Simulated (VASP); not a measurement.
Runs of VASP 6.6.1 on YS. The structure is that of space group Fm-3m (No. 225), or close to it. The cells are those of the table. 

```tsv
task	cell	cutoff (eV)	gap on the mesh (eV)	pressure (GPa)
electric field gradients	a = 3.842 Å, angles 61.3°, 2 atoms	400	none	-3.7
electric field gradients	a = 3.842, b = 3.842, c = 3.803 Å, angles 60.3, 60.3, 59.3°, 2 atoms	400	none	0.5
electric field gradients	a = 3.861 Å, angles 60.7°, 2 atoms	400	none	-3.8
single point	a = 3.861, b = 3.861, c = 3.880 Å, angles 59.8, 59.8, 60.3°, 2 atoms	500	none	(a)
electric field gradients	a = 3.900 Å, angles 59.3°, 2 atoms	400	none	-3.8
```

Alike in all rows: level LDA; potentials or basis VASP PAW LDA potentials, release 64 (Y_sv, S); no spin polarisation; k mesh 8 × 8 × 8; smearing fermi-dirac 0.01 eV.

Question: Fill in the values left out.

Answer: (a) -2.8.

Caveats: an odd number of electrons without spin polarisation forces a metal; a magnetic or distorted state may lie lower; the cell stands under tension (at least some runs); the stress differs along the axes, from -3 to 2 GPa (at least some runs).

A k mesh can miss the band edges, and the runs leave out spin-orbit coupling on Y.

A gap of «none» marks levels without a gap at the run's occupations.

Run times: 5 timed runs behind this (inputs of 2 atoms) took 22 to 38 s of wall time each (median 30 s), on one MPI rank of Intel Xeon 8481C. Among them: LDA single point, 30 s. Launch command: `mpirun -np 1 vasp_std > vasp.out`. The hosts were shared with other jobs.
